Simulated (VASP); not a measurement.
# SrO in VASP: single point with PBE

Aim: the single point of SrO with PBE.

Program: VASP 6.6.1. These are calculated values, not measurements. Logs are shortened: lines on timing, memory, paths and dates and some standing lists are left out, and cuts for length are marked.

## (1) The cell of the first run

The cell holds a slab with vacuum, 8 atoms: a = 3.634 Å, b = 3.634 Å, c = 25.386 Å, α = 90.00°, β = 90.00°, γ = 120.00°.

## (2) Single point, PBE

Contents of INCAR:

```
SYSTEM = SrO
ALGO     = Normal         ! electronic algorithm
AMIX     = 0.1          
AMIX_MAG = 0.4          
BMIX     = 1E-4         
BMIX_MAG = 1E-4         
DIPOL    = 0.5 0.5 0.500
EDIFF    = 1E-6           ! SCF threshold, eV
ENCUT    = 640            ! plane-wave cutoff, eV
GGA      = PE             ! functional
GGA_COMPAT= .FALSE.      
IDIPOL   = 3            
ISIF     = 2              ! what is computed and relaxed
ISMEAR   = -1             ! smearing method
KPAR     = 4            
LASPH    = .TRUE.         ! aspherical terms in the spheres
LCHARG   = .FALSE.        ! write CHGCAR
LDIPOL   = .TRUE.       
LREAL    = .FALSE.        ! projectors in reciprocal space
LWAVE    = .FALSE.        ! write WAVECAR
NBANDS   = 42             ! bands
NELM     = 300            ! most SCF steps
NELMDL   = -8           
PREC     = Accurate       ! precision mode
SIGMA    = 0.05           ! smearing width, eV
```

Contents of KPOINTS:

```
k-points
0
G
  8 8 1
  0 0 0
```

Contents of POSCAR:

```
SrO
1.0
    3.6342460126      0.0000000000      0.0000000000
   -1.8171230063      3.1473493705      0.0000000000
    0.0000000000      0.0000000000     25.3857230523
O Sr
4 4
Direct
    0.3333333333      0.6666666667      0.2954416537
    0.0000000000      0.0000000000      0.4123321373
    0.6666666667      0.3333333333      0.5292226209
    0.3333333333      0.6666666667      0.6461131045
    0.6666666667      0.3333333333      0.3538868955
    0.3333333333      0.6666666667      0.4707773791
    0.0000000000      0.0000000000      0.5876678627
    0.6666666667      0.3333333333      0.7045583463
```

Potentials or basis: VASP PAW PBE potentials, release 64 (O, Sr_sv).

On the command line:

```sh
$ cat potpaw_PBE.64/O/POTCAR potpaw_PBE.64/Sr_sv/POTCAR > POTCAR
$ mpirun -np 4 vasp_std > vasp.out
```

OUTCAR:

```text
SYSTEM = SrO
   AMIX = 0.1
   AMIX_MAG = 0.4
   EDIFF = 1E-6
   ENCUT = 640
   GGA = PE
   ISIF = 2
   ISMEAR = -1
   LASPH = .TRUE.
   LREAL = .FALSE.
   NELM = 300
   NELMDL = -8
   PREC = Accurate

 ion  position               nearest neighbor table
   1  0.333  0.667  0.295-   5 2.57   5 2.57   5 2.57
   2  0.000  0.000  0.412-   5 2.57   6 2.57   6 2.57   5 2.57   5 2.57   6 2.57
   3  0.667  0.333  0.529-   6 2.57   7 2.57   6 2.57   7 2.57   7 2.57   6 2.57
   4  0.333  0.667  0.646-   8 2.57   8 2.57   7 2.57   7 2.57   7 2.57   8 2.57
   5  0.667  0.333  0.354-   1 2.57   1 2.57   2 2.57   2 2.57   2 2.57   1 2.57   6 3.63   6 3.63
                             6 3.63
   6  0.333  0.667  0.471-   3 2.57   2 2.57   3 2.57   2 2.57   2 2.57   3 2.57   5 3.63   7 3.63
                             5 3.63   7 3.63   7 3.63   5 3.63
   7  0.000  0.000  0.588-   3 2.57   4 2.57   4 2.57   3 2.57   3 2.57   4 2.57   8 3.63   6 3.63
                             8 3.63   6 3.63   8 3.63   6 3.63
   8  0.667  0.333  0.705-   4 2.57   4 2.57   4 2.57   7 3.63   7 3.63   7 3.63

  LATTYP: Found a hexagonal cell.
 ALAT       =     3.6342460126
 C/A-ratio  =     6.9851416124

  Lattice vectors:

 A1 = (   3.6342460126,   0.0000000000,   0.0000000000)
 A2 = (  -1.8171230063,   3.1473493705,   0.0000000000)
 A3 = (   0.0000000000,   0.0000000000,  25.3857230523)

Analysis of symmetry for initial positions (statically):
=====================================================================
 Subroutine PRICEL returns:
 Original cell was already a primitive cell.

 Routine SETGRP: Setting up the symmetry group for a
 hexagonal supercell.

 Subroutine GETGRP returns: Found  6 space group operations
 (whereof  6 operations were pure point group operations)
 out of a pool of 24 trial point group operations.

The static configuration has the point symmetry C_3v.

Analysis of symmetry for dynamics (positions and initial velocities):
=====================================================================
 Subroutine PRICEL returns:
 Original cell was already a primitive cell.

 Routine SETGRP: Setting up the symmetry group for a
 hexagonal supercell.

 Subroutine GETGRP returns: Found  6 space group operations
 (whereof  6 operations were pure point group operations)
 out of a pool of 24 trial point group operations.

The dynamic configuration has the point symmetry C_3v.

 Subroutine INISYM returns: Found  6 space group operations
 (whereof  6 operations are pure point group operations),
 and found     1 'primitive' translations

----------------------------------------------------------------------------------------

                                     Primitive cell

  volume of cell :     290.3680

  direct lattice vectors                    reciprocal lattice vectors
     3.634246013  0.000000000  0.000000000     0.275160239  0.158863838  0.000000000
    -1.817123006  3.147349371  0.000000000     0.000000000  0.317727676  0.000000000
     0.000000000  0.000000000 25.385723052     0.000000000  0.000000000  0.039392220

  length of vectors
     3.634246013  3.634246013 25.385723052     0.317727676  0.317727676  0.039392220

  position of ions in fractional coordinates (direct lattice)
     0.333333333  0.666666667  0.295441654
     0.000000000  0.000000000  0.412332137
     0.666666667  0.333333333  0.529222621
     0.333333333  0.666666667  0.646113105
     0.666666667  0.333333333  0.353886895
     0.333333333  0.666666667  0.470777379
     0.000000000  0.000000000  0.587667863
     0.666666667  0.333333333  0.704558346

  ion indices of the primitive-cell ions
   primitive index   ion index
                 1           1
                 2           2
                 3           3
                 4           4
                 5           5
                 6           6
                 7           7
                 8           8

----------------------------------------------------------------------------------------

 KPOINTS: k-points

Automatic generation of k-mesh.
 Grid dimensions read from file:
 generate k-points for:    8    8    1

 Generating k-lattice:

  Cartesian coordinates                     Fractional coordinates (reciprocal lattice)
     0.034395030  0.019857980  0.000000000     0.125000000 -0.000000000  0.000000000
     0.000000000  0.039715959  0.000000000     0.000000000  0.125000000  0.000000000
     0.000000000  0.000000000  0.039392220     0.000000000  0.000000000  1.000000000

  Length of vectors
     0.039715959  0.039715959  0.039392220

  Shift w.r.t. Gamma in fractional coordinates (k-lattice)
     0.000000000  0.000000000  0.000000000

 Subroutine IBZKPT returns following result:
 ===========================================

 Found     10 irreducible k-points:

 Following reciprocal coordinates:
            Coordinates               Weight
  0.000000  0.000000  0.000000      1.000000
  0.125000 -0.000000  0.000000      6.000000
  0.250000 -0.000000  0.000000      6.000000
  0.375000  0.000000  0.000000      6.000000
  0.500000 -0.000000  0.000000      3.000000
  0.125000  0.125000  0.000000      6.000000
  0.250000  0.125000  0.000000     12.000000
  0.375000  0.125000  0.000000     12.000000
  0.250000  0.250000  0.000000      6.000000
  0.375000  0.250000  0.000000      6.000000
   k-points           NKPTS =     10   k-points in BZ     NKDIM =     10   number of bands    NBANDS=     42
   number of dos      NEDOS =    301   number of ions     NIONS =      8
   total plane-waves  NPLWV = 189000
   dimension x,y,z NGX =    30 NGY =   30 NGZ =  210
   dimension x,y,z NGXF=    60 NGYF=   60 NGZF=  420
   ions per type =               4   4
   NGX,Y,Z   is equivalent  to a cutoff of  13.72, 13.72, 13.75 a.u.
   NGXF,Y,Z  is equivalent  to a cutoff of  27.45, 27.45, 27.50 a.u.
 SYSTEM =  SrO
   PREC   = accura    normal or accurate (medium, high low for compatibility)
   ISTART =      0    job   : 0-new  1-cont  2-samecut
   ICHARG =      2    charge: 1-file 2-atom 10-const
   ISPIN  =      1    spin polarized calculation?
   LNONCOLLINEAR =      F non collinear calculations
   LSORBIT =      F    spin-orbit coupling
   LASPH  =      T    aspherical Exc in radial PAW
   ENCUT  =  640.0 eV  47.04 Ry    6.86 a.u.   7.50  7.50 52.36*2*pi/ulx,y,z
   NELM   =    300;   NELMIN=  2; NELMDL= -8     # of ELM steps
   EDIFF  = 0.1E-05   stopping-criterion for ELM
   LREAL  =      F    real-space projection
   EDIFFG = 0.1E-04   stopping-criterion for IOM
   NSW    =      0    number of steps for IOM
   IBRION =     -1    ionic relax: 0-MD 1-quasi-New 2-CG
   NFREE  =      0    steps in history (QN), initial steepest desc. (CG)
   ISIF   =      2    stress and relaxation
   ISYM   =      2    0-nonsym 1-usesym 2-fastsym
   POTIM  = 0.5000    time-step for ionic-motion
   TEBEG  =    0.0;   TEEND  =   0.0 temperature during run
   PSTRESS=    0.0 pullay stress
   NELECT =      64.0000    total number of electrons
   NUPDOWN=      -1.0000    fix difference up-down
   EMIN   =  10.00;   EMAX   =-10.00  energy-range for DOS
   EFERMI =   0.00;   METHOD = LEGACY
   ISMEAR =    -1;   SIGMA  =   0.05  broadening in eV -4-tet -1-fermi 0-gaus
   EFERMI_NEDOS =   21; number of points for ismear=-14 and -15
   IALGO  =     38    algorithm
   IMIX   =      4    mixing-type and parameters
     AMIX     =   0.10;   BMIX     =  0.00
     AMIX_MAG =   0.40;   BMIX_MAG =  0.00
  volume/ion in A,a.u.               =      36.30       244.94
  Fermi-wavevector in a.u.,A,eV,Ry     =   0.988899  1.868748 13.305423  0.977921
  Thomas-Fermi vector in A             =   2.120459
   LORBIT       =      0    0 simple, 1 ext, 2 COOP (PROOUT), +10 PAW based schemes
   GGA     = PE    functional components
   LHFCALC =     F    Hartree Fock is set to
   AEXX    =    0.0000 exact exchange contribution
   IVDW    =     0    specifies the selected vdW correction
   LEPSILON=     F    determine dielectric tensor
   LRPA    =     F    only Hartree local field effects (RPA)
 non-spin polarized calculation
  energy-cutoff  :      640.00
  volume of cell :      290.37
 maximum number of plane-waves:     10735
 NGX is ok and might be reduce to    30

 dipolmoment           0.000000      0.000000      0.059498 electrons x Angstroem

 number of electron      63.9999987 magnetization

 dipolmoment           0.000000      0.000000     -0.339917 electrons x Angstroem

 Free energy of the ion-electron system (eV)
  ---------------------------------------------------
  ext. energy  EPLUGINS =         0.00000000
  ---------------------------------------------------
  free energy    TOTEN  =       -42.82643370 eV

  energy without entropy =      -42.71708504  energy(sigma->0) =      -42.77175937

 E-fermi :  -1.6075     XC(G=0):  -5.4890

 val. band max:       -1.6154442067   @ k =   0.2500  -0.0000   0.0000
 cond. band min:      -1.5871735426   @ k =   0.1250  -0.0000   0.0000
 fundamental gap:      0.0282706641
 Fermi energy:        -1.6075019312

 k-point     1 :       0.0000    0.0000    0.0000
  band No.  band energies     occupation
      1     -38.0553      2.00000
      2     -36.6187      2.00000
      3     -35.5318      2.00000
      4     -34.2987      2.00000
      5     -21.1870      2.00000
      6     -19.9198      2.00000
[... 34 lines left out ...]
     41       2.8461      0.00000
     42       2.8512      0.00000

 k-point     2 :       0.1250   -0.0000    0.0000
  band No.  band energies     occupation
      1     -38.0434      2.00000
      2     -36.6056      2.00000
      3     -35.5188      2.00000
      4     -34.2858      2.00000
      5     -21.1579      2.00000
      6     -19.9280      2.00000
[... 349 lines left out ...]
     41       3.5432      0.00000
     42       4.0741      0.00000

 k-point    10 :       0.3750    0.2500    0.0000
  band No.  band energies     occupation
      1     -37.9643      2.00000
      2     -36.5187      2.00000
      3     -35.4323      2.00000
      4     -34.2003      2.00000
      5     -21.1833      2.00000
      6     -20.2627      2.00000
[... 34 lines left out ...]
     41       3.5488      0.00000
     42       4.1342      0.00000

------------------------ aborting loop because EDIFF is reached ----------------------------------------

 vacuum level on the upper side and lower side of the slab       (xc-potential included)        -2.803         2.537

  FORCE on cell =-STRESS in cart. coord.  units (eV):
  Direction    XX          YY          ZZ          XY          YZ          ZX
  --------------------------------------------------------------------------------------
  -------------------------------------------------------------------------------------
  Total        3.8681790      3.8681790      0.2084713      0.0000000      0.0000000     -0.0000000
  in kB       21.3436322     21.3436322      1.1502917      0.0000000      0.0000000     -0.0000000
  external PRESSURE =      14.6125187 kB  Pullay stress =       0.0000000 kB

 VOLUME and BASIS-vectors are now :
 -----------------------------------------------------------------------------
  energy-cutoff  :      640.00
  volume of cell :      290.37
      direct lattice vectors                 reciprocal lattice vectors
     3.634246013  0.000000000  0.000000000     0.275160239  0.158863838  0.000000000
    -1.817123006  3.147349371  0.000000000     0.000000000  0.317727676  0.000000000
     0.000000000  0.000000000 25.385723052     0.000000000  0.000000000  0.039392220

 POSITION                                       TOTAL-FORCE (eV/Angst)
 -----------------------------------------------------------------------------------
     -0.00000      2.09823      7.50000        -0.000000     -0.000000      1.608455
      0.00000      0.00000     10.46735         0.000000     -0.000000      0.964144
      1.81712      1.04912     13.43470         0.000000     -0.000000      0.891826
     -0.00000      2.09823     16.40205        -0.000000     -0.000000      0.675107
      1.81712      1.04912      8.98367        -0.000000      0.000000     -2.358630
     -0.00000      2.09823     11.95102        -0.000000      0.000000     -0.900583
      0.00000      0.00000     14.91837        -0.000000     -0.000000     -0.954090
      1.81712      1.04912     17.88572         0.000000     -0.000000      0.073772
 -----------------------------------------------------------------------------------
    total drift:                                0.000000     -0.000000     -0.000684

  FREE ENERGIE OF THE ION-ELECTRON SYSTEM (eV)
  ---------------------------------------------------
  free  energy   TOTEN  =       -42.8264337006 eV

  energy  without entropy=      -42.7170850407  energy(sigma->0) =      -42.77175937

 vacuum level on the upper side and lower side of the slab         1.824         7.266
```

It took 21 min on 4 MPI ranks of Intel Xeon Platinum 8488C (Sapphire Rapids), shared host; peak memory 0.52 GiB.

Results:

- Free energy: -42.8264 eV
- Largest force: 2.359 eV/Å
- Band gap on the k mesh: zero (bands 32 and 33 overlap by 0.09 eV)

Forces in eV/Å, atoms in the order of the input:
```
O    0.000  0.000  1.608
O    0.000  0.000  0.964
O    0.000  0.000  0.892
O    0.000  0.000  0.675
Sr   0.000  0.000 -2.359
Sr   0.000  0.000 -0.901
Sr   0.000  0.000 -0.954
Sr   0.000  0.000  0.074
```

The gap in the log of VASP goes by the Fermi energy; the results here count the filled bands.